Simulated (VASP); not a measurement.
# WSe2 (t.pb) in VASP: single point with PBEsol+D4

Aim: the single point of WSe2 (t.pb) with PBEsol+D4.

All numbers are computed with VASP 6.6.1; they aren't measurements. Logs are shortened: lines on timing, memory, paths and dates and some standing lists are left out, and cuts for length are marked.

### Step 1. The cell of the first run

The cell holds a slab with vacuum, 9 atoms: a = 5.629 Å, b = 5.629 Å, c = 31.514 Å, α = 90.00°, β = 90.00°, γ = 120.00°.

### Step 2. Single point, PBEsol+D4

File INCAR:

```
PREC     = Accurate       # precision mode
ENCUT    = 400            # plane-wave cutoff, eV
EDIFF    = 1E-6           # SCF threshold, eV
ISMEAR   = 0              # smearing method
SIGMA    = 0.04           # smearing width, eV
LREAL    = False          # projectors in reciprocal space
LASPH    = True           # aspherical terms in the spheres
NELM     = 120            # most SCF steps
ALGO     = Normal         # electronic algorithm
ISIF     = 2              # what is computed and relaxed
LWAVE    = False          # write WAVECAR
LCHARG   = False          # write CHGCAR
LDIPOL   = True         
IDIPOL   = 3            
DIPOL    = 0.5 0.5 0.703
GGA      = PS             # functional
IVDW     = 13             # dispersion correction
NBANDS   = 49             # bands
GGA_COMPAT= False        
NELMDL   = -8
```

File KPOINTS:

```
regular mesh
0
Gamma
  9 9 1
```

File POSCAR:

```
WSe2
1.0
    0.0000000284      5.6290157818      0.0000000000
   -4.8748706796     -2.8145078663      0.0000000000
    0.0000000000      0.0000000000     31.5143153520
Se W
6 3
Direct
    0.8333333333      0.6666666667      0.6484103583
    0.5000000000      1.0000000000      0.6485000460
    0.1666666667      0.3333333333      0.6504774926
    0.8333333333      0.6666666667      0.7563801099
    0.5000000000      1.0000000000      0.7563520692
    0.1666666667      0.3333333333      0.7554703899
    0.1665490289      0.9962728877      0.7028415234
    0.8297238588      0.3334509711      0.7028415234
    0.5037271123      0.6702761412      0.7028415234
```

Potentials or basis: VASP PAW PBE potentials, release 64 (Se, W_sv).

Started as:

```
cat potpaw_PBE.64/Se/POTCAR potpaw_PBE.64/W_sv/POTCAR > POTCAR
mpirun -np 1 vasp_std > vasp.out
```

OUTCAR:

```text
PREC = Accurate
   ENCUT = 400
   EDIFF = 1E-6
   ISMEAR = 0
   LREAL = False
   LASPH = True
   NELM = 120
   ISIF = 2
   GGA = PS
   IVDW = 13
   NELMDL = -8

 ion  position               nearest neighbor table
   1  0.833  0.667  0.648-   9 2.53   7 2.53   8 2.53
   2  0.500  0.000  0.649-   7 2.53   9 2.53   8 2.53
   3  0.167  0.333  0.650-   7 2.51   9 2.51   8 2.51
   4  0.833  0.667  0.756-   9 2.52   7 2.52   8 2.52
   5  0.500  0.000  0.756-   7 2.52   9 2.52   8 2.52
   6  0.167  0.333  0.755-   7 2.52   9 2.52   8 2.52
   7  0.167  0.996  0.703-   3 2.51   4 2.52   5 2.52   6 2.52   2 2.53   1 2.53   9 3.23   8 3.23
                             9 3.23   8 3.23   8 3.29   9 3.29
   8  0.830  0.333  0.703-   3 2.51   4 2.52   5 2.52   6 2.52   2 2.53   1 2.53   9 3.23   7 3.23
                             7 3.23   9 3.23   7 3.29   9 3.29
   9  0.504  0.670  0.703-   3 2.51   4 2.52   5 2.52   6 2.52   2 2.53   1 2.53   8 3.23   7 3.23
                             7 3.23   8 3.23   8 3.29   7 3.29

  LATTYP: Found a hexagonal cell.
 ALAT       =     5.6290157818
 C/A-ratio  =     5.5985480542

  Lattice vectors:

 A1 = (   0.0000000284,   5.6290157818,   0.0000000000)
 A2 = (  -4.8748706796,  -2.8145078663,   0.0000000000)
 A3 = (   0.0000000000,   0.0000000000,  31.5143153520)

Analysis of symmetry for initial positions (statically):
=====================================================================
 Subroutine PRICEL returns:
 Original cell was already a primitive cell.

 Routine SETGRP: Setting up the symmetry group for a
 hexagonal supercell.

 Subroutine GETGRP returns: Found  3 space group operations
 (whereof  1 operations were pure point group operations)
 out of a pool of 24 trial point group operations.

The static configuration has the point symmetry C_1 .
 The point group associated with its full space group is C_3 .

Analysis of symmetry for dynamics (positions and initial velocities):
=====================================================================
 Subroutine PRICEL returns:
 Original cell was already a primitive cell.

 Routine SETGRP: Setting up the symmetry group for a
 hexagonal supercell.

 Subroutine GETGRP returns: Found  3 space group operations
 (whereof  1 operations were pure point group operations)
 out of a pool of 24 trial point group operations.

The dynamic configuration has the point symmetry C_1 .
 The point group associated with its full space group is C_3 .

 Subroutine INISYM returns: Found  3 space group operations
 (whereof  1 operations are pure point group operations),
 and found     1 'primitive' translations

----------------------------------------------------------------------------------------

                                     Primitive cell

  volume of cell :     864.7756

  direct lattice vectors                    reciprocal lattice vectors
     0.000000028  5.629015782  0.000000000    -0.102566823  0.177650950  0.000000000
    -4.874870680 -2.814507866  0.000000000    -0.205133647  0.000000001  0.000000000
     0.000000000  0.000000000 31.514315352     0.000000000  0.000000000  0.031731611

  length of vectors
     5.629015782  5.629015782 31.514315352     0.205133647  0.205133647  0.031731611

  position of ions in fractional coordinates (direct lattice)
     0.833333333  0.666666667  0.648410358
     0.500000000  0.000000000  0.648500046
     0.166666667  0.333333333  0.650477493
     0.833333333  0.666666667  0.756380110
     0.500000000  0.000000000  0.756352069
     0.166666667  0.333333333  0.755470390
     0.166549029  0.996272888  0.702841523
     0.829723859  0.333450971  0.702841523
     0.503727112  0.670276141  0.702841523

  ion indices of the primitive-cell ions
   primitive index   ion index
                 1           1
                 2           2
                 3           3
                 4           4
                 5           5
                 6           6
                 7           7
                 8           8
                 9           9

----------------------------------------------------------------------------------------

 KPOINTS: regular mesh

Automatic generation of k-mesh.
 Grid dimensions read from file:
 generate k-points for:    9    9    1

 Generating k-lattice:

  Cartesian coordinates                     Fractional coordinates (reciprocal lattice)
    -0.011396314  0.019738994  0.000000000     0.111111111 -0.000000000  0.000000000
    -0.022792627  0.000000000  0.000000000     0.000000000  0.111111111  0.000000000
     0.000000000  0.000000000  0.031731611     0.000000000  0.000000000  1.000000000

  Length of vectors
     0.022792627  0.022792627  0.031731611

  Shift w.r.t. Gamma in fractional coordinates (k-lattice)
     0.000000000  0.000000000  0.000000000

 Subroutine IBZKPT returns following result:
 ===========================================

 Found     15 irreducible k-points:

 Following reciprocal coordinates:
            Coordinates               Weight
  0.000000  0.000000  0.000000      1.000000
  0.111111 -0.000000  0.000000      6.000000
  0.222222 -0.000000  0.000000      6.000000
  0.333333 -0.000000  0.000000      6.000000
  0.444444 -0.000000  0.000000      6.000000
  0.111111  0.111111  0.000000      6.000000
  0.222222  0.111111  0.000000      6.000000
 -0.222222  0.333333  0.000000      6.000000
  0.333333  0.111111  0.000000      6.000000
 -0.333333  0.444444  0.000000      6.000000
  0.444444  0.111111  0.000000      6.000000
  0.222222  0.222222  0.000000      6.000000
  0.333333  0.222222  0.000000      6.000000
 -0.333333 -0.444444  0.000000      6.000000
  0.333333  0.333333  0.000000      2.000000
   k-points           NKPTS =     15   k-points in BZ     NKDIM =     15   number of bands    NBANDS=     49
   number of dos      NEDOS =    301   number of ions     NIONS =      9
   total plane-waves  NPLWV = 336000
   dimension x,y,z NGX =    40 NGY =   40 NGZ =  210
   dimension x,y,z NGXF=    80 NGYF=   80 NGZF=  420
   ions per type =               6   3
   NGX,Y,Z   is equivalent  to a cutoff of  11.81, 11.81, 11.08 a.u.
   NGXF,Y,Z  is equivalent  to a cutoff of  23.63, 23.63, 22.16 a.u.
 SYSTEM =  unknown system
   PREC   = accura    normal or accurate (medium, high low for compatibility)
   ISTART =      0    job   : 0-new  1-cont  2-samecut
   ICHARG =      2    charge: 1-file 2-atom 10-const
   ISPIN  =      1    spin polarized calculation?
   LNONCOLLINEAR =      F non collinear calculations
   LSORBIT =      F    spin-orbit coupling
   LASPH  =      T    aspherical Exc in radial PAW
   ENCUT  =  400.0 eV  29.40 Ry    5.42 a.u.   9.18  9.18 51.39*2*pi/ulx,y,z
   NELM   =    120;   NELMIN=  2; NELMDL= -8     # of ELM steps
   EDIFF  = 0.1E-05   stopping-criterion for ELM
   LREAL  =      F    real-space projection
   EDIFFG = 0.1E-04   stopping-criterion for IOM
   NSW    =      0    number of steps for IOM
   IBRION =     -1    ionic relax: 0-MD 1-quasi-New 2-CG
   NFREE  =      0    steps in history (QN), initial steepest desc. (CG)
   ISIF   =      2    stress and relaxation
   ISYM   =      2    0-nonsym 1-usesym 2-fastsym
   POTIM  = 0.5000    time-step for ionic-motion
   TEBEG  =    0.0;   TEEND  =   0.0 temperature during run
   PSTRESS=    0.0 pullay stress
   NELECT =      78.0000    total number of electrons
   NUPDOWN=      -1.0000    fix difference up-down
   EMIN   =  10.00;   EMAX   =-10.00  energy-range for DOS
   EFERMI =   0.00;   METHOD = LEGACY
   ISMEAR =     0;   SIGMA  =   0.04  broadening in eV -4-tet -1-fermi 0-gaus
   EFERMI_NEDOS =   21; number of points for ismear=-14 and -15
   IALGO  =     38    algorithm
   IMIX   =      4    mixing-type and parameters
     AMIX     =   0.40;   BMIX     =  1.00
     AMIX_MAG =   1.60;   BMIX_MAG =  1.00
  volume/ion in A,a.u.               =      96.09       648.42
  Fermi-wavevector in a.u.,A,eV,Ry     =   0.734185  1.387408  7.333906  0.539027
  Thomas-Fermi vector in A             =   1.827076
   LORBIT       =      0    0 simple, 1 ext, 2 COOP (PROOUT), +10 PAW based schemes
   GGA     = PS    functional components
   LHFCALC =     F    Hartree Fock is set to
   AEXX    =    0.0000 exact exchange contribution
   IVDW    =    13    specifies the selected vdW correction
   LEPSILON=     F    determine dielectric tensor
   LRPA    =     F    only Hartree local field effects (RPA)
 non-spin polarized calculation
 Gauss-broadening in eV      SIGMA  =   0.04
  energy-cutoff  :      400.00
  volume of cell :      864.78
 maximum number of plane-waves:     15766
 NGX is ok and might be reduce to    40
   NGX = 19   NGY = 19   NGZ =103

 dipolmoment           0.000000      0.000000     -0.000000 electrons x Angstroem

 number of electron      77.9999994 magnetization

 dipolmoment           0.000000      0.000000      0.001999 electrons x Angstroem

 Free energy of the ion-electron system (eV)
  ---------------------------------------------------
  ext. energy  EPLUGINS =         0.00000000
  ---------------------------------------------------
  free energy    TOTEN  =       -69.67453909 eV

  energy without entropy =      -69.67453909  energy(sigma->0) =      -69.67453909

 E-fermi :  -2.4931     XC(G=0):  -2.6110

 val. band max:       -2.8070701629   @ k =   0.0000   0.0000   0.0000
 cond. band min:      -1.1782578231   @ k =   0.4444  -0.0000   0.0000
 fundamental gap:      1.6288123398
 Fermi energy:        -2.4931106542

 k-point     1 :       0.0000    0.0000    0.0000
  band No.  band energies     occupation
      1     -76.7325      2.00000
      2     -76.7184      2.00000
      3     -76.7184      2.00000
      4     -41.0457      2.00000
      5     -41.0262      2.00000
      6     -41.0105      2.00000
[... 41 lines left out ...]
     48       0.7133      0.00000
     49       0.9508      0.00000
[... 726 lines left out ...]
     48       0.5207      0.00000
     49       1.5584      0.00000

------------------------ aborting loop because EDIFF is reached ----------------------------------------

 vacuum level on the upper side and lower side of the slab       (xc-potential included)         0.002        -0.011

  DFT-D4 for vdW energy calculation

  Edisp (eV):   -1.74856

  FORCE on cell =-STRESS in cart. coord.  units (eV):
  Direction    XX          YY          ZZ          XY          YZ          ZX
  --------------------------------------------------------------------------------------
  -------------------------------------------------------------------------------------
  Total      -0.07650    -0.07650    -0.71492    -0.00000    -0.00000    -0.00000
  in kB      -0.14173    -0.14173    -1.32453    -0.00000    -0.00000    -0.00000
  external pressure =       -0.54 kB  Pullay stress =        0.00 kB

 VOLUME and BASIS-vectors are now :
 -----------------------------------------------------------------------------
  energy-cutoff  :      400.00
  volume of cell :      864.78
      direct lattice vectors                 reciprocal lattice vectors
     0.000000028  5.629015782  0.000000000    -0.102566823  0.177650950  0.000000000
    -4.874870680 -2.814507866  0.000000000    -0.205133647  0.000000001  0.000000000
     0.000000000  0.000000000 31.514315352     0.000000000  0.000000000  0.031731611

 POSITION                                       TOTAL-FORCE (eV/Angst)
 -----------------------------------------------------------------------------------
     -3.24991      2.81451     20.43421        -0.000000      0.000000      0.368895
      0.00000      2.81451     20.43703        -0.000000     -0.000000      0.341473
     -1.62496      0.00000     20.49935         0.000000      0.000000     -0.185270
     -3.24991      2.81451     23.83680        -0.000000      0.000000      0.021012
      0.00000      2.81451     23.83592         0.000000     -0.000000      0.024340
     -1.62496      0.00000     23.80813         0.000000      0.000000      0.116290
     -4.85670     -1.86651     22.14957        -0.008671     -0.006438     -0.228913
     -1.62553      3.73203     22.14957        -0.001240      0.010728     -0.228913
     -3.26751      0.94899     22.14957         0.009911     -0.004290     -0.228913
 -----------------------------------------------------------------------------------
    total drift:                               -0.000004      0.000003      0.001495

  FREE ENERGIE OF THE ION-ELECTRON SYSTEM (eV)
  ---------------------------------------------------
  free  energy   TOTEN  =       -71.4231002769 eV

  energy  without entropy=      -71.4231002769  energy(sigma->0) =      -71.42310028

 vacuum level on the upper side and lower side of the slab         2.310         2.297
```

Wall time 17 min (1 thread of AMD EPYC 7R43 (Zen 3), shared host); peak memory 0.79 GiB.

Results:

```
Free energy                : -71.4231 eV
Largest force              : 0.369 eV/Å
Band gap on the k mesh     : 1.63 eV
Dispersion energy per atom : -0.194 eV
```

Forces on the atoms (eV/Å):
```
Se   0.000  0.000  0.369
Se   0.000  0.000  0.341
Se   0.000  0.000 -0.185
Se   0.000  0.000  0.021
Se   0.000  0.000  0.024
Se   0.000  0.000  0.116
W   -0.009 -0.006 -0.229
W   -0.001  0.011 -0.229
W    0.010 -0.004 -0.229
```

Caveat: the PAW data sets were made with another functional, which shifts forces and pressure a little; spin-orbit coupling is left out, which moves the levels of the heavy elements.
